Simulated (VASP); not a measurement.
# CuI (F-43m) in VASP: notebook

CuI is run at these levels: r2SCAN; tasks: single point, relaxation of cell and atoms.

Everything below comes from runs of VASP 6.6.1. Logs are shortened: lines on timing, memory, paths and dates and some standing lists are left out, and cuts for length are marked.

**1. The cell of the first run**

Symmetry: F-43m, No. 216, cubic system. Conventional cell: a = 5.792 Å, b = 5.792 Å, c = 5.792 Å, α = 90.00°, β = 90.00°, γ = 90.00°. Cu (site symmetry -43m) has 4 I at 2.51 Å within 3.3 Å. Within 3.3 Å of I (site symmetry -43m) lie 4 Cu at 2.51 Å.

**2. Single point, r2SCAN**

POSCAR

```
CuI
1.0
    0.0000000000      2.8957560412      2.8957560412
    2.8957560412      0.0000000000      2.8957560412
    2.8957560412      2.8957560412      0.0000000000
Cu I
1 1
Direct
    0.7500000000      0.7500000000      0.7500000000
    0.0000000000      0.0000000000      0.0000000000
```

INCAR.step1

```
SYSTEM = CuI
PREC = Accurate
ENCUT = 520
ISMEAR = 0
SIGMA = 0.01
LREAL = .False.
LASPH = .True.
NELM = 100
NBANDS = 16
GGA = PE
ALGO = Normal
EDIFF = 1E-4
LWAVE = .True.
LCHARG = .False.
```

INCAR.step2

```
SYSTEM = CuI
PREC = Accurate
ENCUT = 520
EDIFF = 1E-6
ISMEAR = 0
SIGMA = 0.01
LREAL = .False.
LASPH = .True.
NELM = 100
ALGO = Normal
ISIF = 2
LWAVE = .False.
LCHARG = .False.
METAGGA = R2SCAN
LMIXTAU = .True.
NBANDS = 16
ISTART = 1
```

KPOINTS

```
Automatic mesh
0
Gamma
  6 6 6
  0 0 0
```

Potentials or basis: VASP PAW PBE potentials, release 64 (Cu, I).

Command:

```
> cat potpaw_PBE.64/Cu/POTCAR potpaw_PBE.64/I/POTCAR > POTCAR
> cp INCAR.step1 INCAR
> mpirun -np 1 vasp_std > vasp.out
> cp INCAR.step2 INCAR
> mpirun -np 1 vasp_std > vasp.out
```

OUTCAR:

```text
SYSTEM = CuI
   PREC = Accurate
   ENCUT = 520
   EDIFF = 1E-6
   ISMEAR = 0
   LREAL = .False.
   LASPH = .True.
   NELM = 100
   ISIF = 2
   METAGGA = R2SCAN
   ISTART = 1

 ion  position               nearest neighbor table
   1  0.750  0.750  0.750-   2 2.51   2 2.51   2 2.51   2 2.51
   2  0.000  0.000  0.000-   1 2.51   1 2.51   1 2.51   1 2.51

  LATTYP: Found a face centered cubic cell.
 ALAT       =     5.7915120824

  Lattice vectors:

 A1 = (   0.0000000000,   2.8957560412,   2.8957560412)
 A2 = (   2.8957560412,   0.0000000000,   2.8957560412)
 A3 = (   2.8957560412,   2.8957560412,   0.0000000000)

Analysis of symmetry for initial positions (statically):
=====================================================================
 Subroutine PRICEL returns:
 Original cell was already a primitive cell.

 Routine SETGRP: Setting up the symmetry group for a
 face centered cubic supercell.

 Subroutine GETGRP returns: Found 24 space group operations
 (whereof 24 operations were pure point group operations)
 out of a pool of 48 trial point group operations.

The static configuration has the point symmetry T_d .

Analysis of symmetry for dynamics (positions and initial velocities):
=====================================================================
 Subroutine PRICEL returns:
 Original cell was already a primitive cell.

 Routine SETGRP: Setting up the symmetry group for a
 face centered cubic supercell.

 Subroutine GETGRP returns: Found 24 space group operations
 (whereof 24 operations were pure point group operations)
 out of a pool of 48 trial point group operations.

The dynamic configuration has the point symmetry T_d .

 Subroutine INISYM returns: Found 24 space group operations
 (whereof 24 operations are pure point group operations),
 and found     1 'primitive' translations

----------------------------------------------------------------------------------------

                                     Primitive cell

  volume of cell :      48.5642

  direct lattice vectors                    reciprocal lattice vectors
     0.000000000  2.895756041  2.895756041    -0.172666479  0.172666479  0.172666479
     2.895756041  0.000000000  2.895756041     0.172666479 -0.172666479  0.172666479
     2.895756041  2.895756041  0.000000000     0.172666479  0.172666479 -0.172666479

  length of vectors
     4.095217467  4.095217467  4.095217467     0.299067115  0.299067115  0.299067115

  position of ions in fractional coordinates (direct lattice)
     0.750000000  0.750000000  0.750000000
     0.000000000  0.000000000  0.000000000

  ion indices of the primitive-cell ions
   primitive index   ion index
                 1           1
                 2           2

----------------------------------------------------------------------------------------

 KPOINTS: Automatic mesh

Automatic generation of k-mesh.
 Grid dimensions read from file:
 generate k-points for:    6    6    6

 Generating k-lattice:

  Cartesian coordinates                     Fractional coordinates (reciprocal lattice)
    -0.028777747  0.028777747  0.028777747     0.166666667  0.000000000  0.000000000
     0.028777747 -0.028777747  0.028777747     0.000000000  0.166666667  0.000000000
     0.028777747  0.028777747 -0.028777747     0.000000000  0.000000000  0.166666667

  Length of vectors
     0.049844519  0.049844519  0.049844519

  Shift w.r.t. Gamma in fractional coordinates (k-lattice)
     0.000000000  0.000000000  0.000000000

 Subroutine IBZKPT returns following result:
 ===========================================

 Found     16 irreducible k-points:

 Following reciprocal coordinates:
            Coordinates               Weight
  0.000000  0.000000  0.000000      1.000000
  0.166667  0.000000  0.000000      8.000000
  0.333333  0.000000  0.000000      8.000000
  0.500000  0.000000  0.000000      4.000000
  0.166667  0.166667  0.000000      6.000000
  0.333333  0.166667  0.000000     24.000000
[... 8 lines left out ...]
 -0.333333  0.333333  0.166667     24.000000
 -0.333333  0.500000  0.166667     12.000000
   k-points           NKPTS =     16   k-points in BZ     NKDIM =     16   number of bands    NBANDS=     16
   number of dos      NEDOS =    301   number of ions     NIONS =      2
   total plane-waves  NPLWV =  27000
   dimension x,y,z NGX =    30 NGY =   30 NGZ =   30
   dimension x,y,z NGXF=    60 NGYF=   60 NGZF=   60
   ions per type =               1   1
   NGX,Y,Z   is equivalent  to a cutoff of  12.18, 12.18, 12.18 a.u.
   NGXF,Y,Z  is equivalent  to a cutoff of  24.36, 24.36, 24.36 a.u.
 SYSTEM =  CuI
   PREC   = accura    normal or accurate (medium, high low for compatibility)
   ISTART =      1    job   : 0-new  1-cont  2-samecut
   ICHARG =      0    charge: 1-file 2-atom 10-const
   ISPIN  =      1    spin polarized calculation?
   LNONCOLLINEAR =      F non collinear calculations
   LSORBIT =      F    spin-orbit coupling
   LASPH  =      T    aspherical Exc in radial PAW
   ENCUT  =  520.0 eV  38.22 Ry    6.18 a.u.   7.61  7.61  7.61*2*pi/ulx,y,z
   NELM   =    100;   NELMIN=  2; NELMDL=  0     # of ELM steps
   EDIFF  = 0.1E-05   stopping-criterion for ELM
   LREAL  =      F    real-space projection
   EDIFFG = 0.1E-04   stopping-criterion for IOM
   NSW    =      0    number of steps for IOM
   IBRION =     -1    ionic relax: 0-MD 1-quasi-New 2-CG
   NFREE  =      0    steps in history (QN), initial steepest desc. (CG)
   ISIF   =      2    stress and relaxation
   ISYM   =      2    0-nonsym 1-usesym 2-fastsym
   POTIM  = 0.5000    time-step for ionic-motion
   TEBEG  =    0.0;   TEEND  =   0.0 temperature during run
   PSTRESS=    0.0 pullay stress
   NELECT =      18.0000    total number of electrons
   NUPDOWN=      -1.0000    fix difference up-down
   EMIN   =  10.00;   EMAX   =-10.00  energy-range for DOS
   EFERMI =   0.00;   METHOD = LEGACY
   ISMEAR =     0;   SIGMA  =   0.01  broadening in eV -4-tet -1-fermi 0-gaus
   EFERMI_NEDOS =   21; number of points for ismear=-14 and -15
   IALGO  =     38    algorithm
   IMIX   =      4    mixing-type and parameters
     AMIX     =   0.40;   BMIX     =  1.00
     AMIX_MAG =   1.60;   BMIX_MAG =  1.00
  volume/ion in A,a.u.               =      24.28       163.86
  Fermi-wavevector in a.u.,A,eV,Ry     =   1.175963  2.222248 18.815350  1.382889
  Thomas-Fermi vector in A             =   2.312335
   LORBIT       =      0    0 simple, 1 ext, 2 COOP (PROOUT), +10 PAW based schemes
   METAGGA = R2SCAN    functional components
   LHFCALC =     F    Hartree Fock is set to
   AEXX    =    0.0000 exact exchange contribution
   IVDW    =     0    specifies the selected vdW correction
   LEPSILON=     F    determine dielectric tensor
   LRPA    =     F    only Hartree local field effects (RPA)
 non-spin polarized calculation
 Gauss-broadening in eV      SIGMA  =   0.01
  energy-cutoff  :      520.00
  volume of cell :       48.56
 maximum number of plane-waves:      1316
   NGX = 15   NGY = 15   NGZ = 15

 number of electron      17.9999988 magnetization

 Free energy of the ion-electron system (eV)
  ---------------------------------------------------
  ext. energy  EPLUGINS =         0.00000000
  ---------------------------------------------------
  free energy    TOTEN  =       -35.67561693 eV

  energy without entropy =      -35.67561693  energy(sigma->0) =      -35.67561693

 E-fermi :   5.9566     XC(G=0): -10.1440

 val. band max:        5.8723051316   @ k =   0.0000   0.0000   0.0000
 cond. band min:       7.9346158143   @ k =   0.0000   0.0000   0.0000
 fundamental gap:      2.0623106827
 Fermi energy:         5.9565966326

 k-point     1 :       0.0000    0.0000    0.0000
  band No.  band energies     occupation
      1      -9.4863      2.00000
      2       1.3681      2.00000
      3       1.3682      2.00000
      4       1.3682      2.00000
      5       3.3773      2.00000
      6       3.3773      2.00000
[... 8 lines left out ...]
     15      16.1212      0.00000
     16      16.1212      0.00000

 k-point     2 :       0.1667    0.0000    0.0000
  band No.  band energies     occupation
      1      -9.3070      2.00000
      2       0.8449      2.00000
      3       1.3872      2.00000
      4       1.3873      2.00000
      5       3.3645      2.00000
      6       3.3645      2.00000
[... 8 lines left out ...]
     15      15.0997      0.00000
     16      15.6373      0.00000

 k-point     3 :       0.3333    0.0000    0.0000
  band No.  band energies     occupation
      1      -8.9015      2.00000
      2      -0.2762      2.00000
      3       1.4160      2.00000
      4       1.4161      2.00000
      5       3.3771      2.00000
      6       3.3772      2.00000
[... 8 lines left out ...]
     15      15.7330      0.00000
     16      15.7330      0.00000

 k-point     4 :       0.5000    0.0000    0.0000
  band No.  band energies     occupation
      1      -8.6675      2.00000
      2      -0.8604      2.00000
      3       1.4247      2.00000
      4       1.4248      2.00000
      5       3.4114      2.00000
      6       3.4115      2.00000
[... 8 lines left out ...]
     15      17.6773      0.00000
     16      17.6774      0.00000
[... 172 lines left out ...]
 k-point    14 :       0.5000    0.3333    0.1667
  band No.  band energies     occupation
      1      -8.6161      2.00000
      2      -0.2747      2.00000
      3       0.8406      2.00000
      4       1.3648      2.00000
      5       3.2901      2.00000
      6       3.3946      2.00000
[... 8 lines left out ...]
     15      17.9525      0.00000
     16      19.1852      0.00000

 k-point    15 :      -0.3333    0.3333    0.1667
  band No.  band energies     occupation
      1      -8.4540      2.00000
      2      -0.3335      2.00000
      3       0.4765      2.00000
      4       1.3265      2.00000
      5       3.2393      2.00000
      6       3.3709      2.00000
[... 8 lines left out ...]
     15      18.1665      0.00000
     16      18.8713      0.00000

 k-point    16 :      -0.3333    0.5000    0.1667
  band No.  band energies     occupation
      1      -8.3785      2.00000
      2      -0.4551      2.00000
      3       0.6583      2.00000
      4       1.2301      2.00000
      5       3.2728      2.00000
      6       3.3162      2.00000
[... 8 lines left out ...]
     15      18.5123      0.00000
     16      19.2611      0.00000

------------------------ aborting loop because EDIFF is reached ----------------------------------------

  FORCE on cell =-STRESS in cart. coord.  units (eV):
  Direction    XX          YY          ZZ          XY          YZ          ZX
  --------------------------------------------------------------------------------------
  -------------------------------------------------------------------------------------
  Total        2.0963297      2.0963297      2.0963297     -0.0000000     -0.0000000     -0.0000000
  in kB       69.1598858     69.1598858     69.1598858     -0.0000000     -0.0000000     -0.0000000
  external PRESSURE =      69.1598858 kB  Pullay stress =       0.0000000 kB

 VOLUME and BASIS-vectors are now :
 -----------------------------------------------------------------------------
  energy-cutoff  :      520.00
  volume of cell :       48.56
      direct lattice vectors                 reciprocal lattice vectors
     0.000000000  2.895756041  2.895756041    -0.172666479  0.172666479  0.172666479
     2.895756041  0.000000000  2.895756041     0.172666479 -0.172666479  0.172666479
     2.895756041  2.895756041  0.000000000     0.172666479  0.172666479 -0.172666479

 POSITION                                       TOTAL-FORCE (eV/Angst)
 -----------------------------------------------------------------------------------
      4.34363      4.34363      4.34363        -0.000000     -0.000000     -0.000000
      0.00000      0.00000      0.00000         0.000000      0.000000      0.000000
 -----------------------------------------------------------------------------------
    total drift:                                0.000031      0.000031      0.000031

  FREE ENERGIE OF THE ION-ELECTRON SYSTEM (eV)
  ---------------------------------------------------
  free  energy   TOTEN  =       -35.6756169343 eV

  energy  without entropy=      -35.6756169343  energy(sigma->0) =      -35.67561693
```

It took 24 s on 1 thread of Intel Xeon 8481C, shared host; peak memory 0.18 GiB.

What came out:

| Item | Value |
| --- | --- |
| Free energy | -35.6756 eV |
| Pressure | 6.9 GPa |
| Band gap on the k mesh | 2.06 eV |

Levels at points of the mesh, in eV from the valence-band top:
| k point | band 6 | band 7 | band 8 | band 9 | band 10 | band 11 | band 12 | band 13 |
| --- | --- | --- | --- | --- | --- | --- | --- | --- |
| (0.00, 0.00, 0.00) | -2.50 | 0.00 | 0.00 | 0.00 | 2.06 | 5.05 | 5.05 | 5.05 |
| (0.50, 0.00, 0.00) | -2.46 | -2.41 | -0.97 | -0.97 | 2.66 | 5.62 | 5.62 | 7.89 |
| (0.50, 0.50, 0.00) | -2.39 | -2.38 | -2.06 | -2.06 | 2.65 | 3.05 | 10.92 | 11.16 |

Caveat: the cell stands under pressure; the PAW data sets were made with another functional, which shifts forces and pressure a little; spin-orbit coupling is left out, which moves the levels of the heavy elements.

(Continued in part 2 of 3.)
